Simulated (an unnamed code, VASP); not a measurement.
## MgO in VASP and in the unnamed code

Contents of INCAR:

```
PREC = Accurate
ENCUT = 840
EDIFF = 1E-6
ISMEAR = 0
SIGMA = 0.05
LREAL = F
LASPH = T
NELM = 120
ALGO = Normal
ISIF = 2
LWAVE = F
LCHARG = T
LELF = T
LVHAR = T
NBANDS = 15
GGA_COMPAT = F
```

The input KPOINTS:

```
Automatic mesh
0
Gamma
  8 8 8
```

POSCAR

```
MgO
1.0
    0.0000000000      2.1241500000      2.1241500000
    2.1241500000      0.0000000000      2.1241500000
    2.1241500000      2.1241500000      0.0000000000
Mg O
1 1
Direct
    0.0000000000      0.0000000000      0.0000000000
    0.5000000000      0.5000000000      0.5000000000
```

Input for the unnamed code:

```yaml
crystal:
  lattice:
    - [0.0, 2.12415, 2.12415]
    - [2.12415, 0.0, 2.12415]
    - [2.12415, 2.12415, 0.0]
  atoms:
    - { symbol: Mg, position: [0.0, 0.0, 0.0] }
    - { symbol: O, position: [0.5, 0.5, 0.5] }
hamiltonian:
  xc: lda
  pseudopotentials: { kind: paw }
basis:
  ecutwfc: 420
kpoints:
  mp_grid: { grid: [8, 8, 8] }
scf:
  occupations: { method: gaussian, width: 0.05 }
  lower_state_search: "off"
  algorithm: density_mixing
  max_iter: 100
  mixing: { algorithm: broyden, ndim: 8, beta: 0.1, preconditioner: none }
output:
  forces: true
  stress: true
```

Alike in both runs: task single point; functional LDA; k mesh 8 × 8 × 8; occupations gaussian, width 0.05 eV; no spin polarisation.

```csv
,VASP,unnamed code
version,VASP 6.6.1,unnamed code
potentials or method,"VASP PAW LDA potentials, release 64 (Mg_sv, O)","PAW, plane waves, scalar-relativistic"
plane-wave cutoff (eV),840,420
valence electrons in the cell,16,16
```

The unnamed code gave:

- pressure (GPa): -9.6

Question: What did VASP give for the same quantities?

Answer: Pressure (GPa): -9.2.

LDA's correlation is that of Perdew and Zunger in VASP and of Perdew and Wang (1992) in the unnamed code.

Cost of the runs:

|  | VASP | unnamed code |
| --- | --- | --- |
| wall time | not given | 0.38 s |
| run on | 1 core | 2 threads |
| processor | Intel Xeon Platinum 8259CL (Skylake/Cascade Lake) | Arm Neoverse V2 |
| launch command | `mpirun -np 1 vasp_std > vasp.out` | `dft run input.yaml --threads 2 --pin off --max-ram 5120MiB --backend cpu --events-out ev --progress --plain --runs-dir out` |

Each run was timed once on a host shared with other jobs, which can slow it. A time includes anything else that the run computed. The unnamed code was a development build.
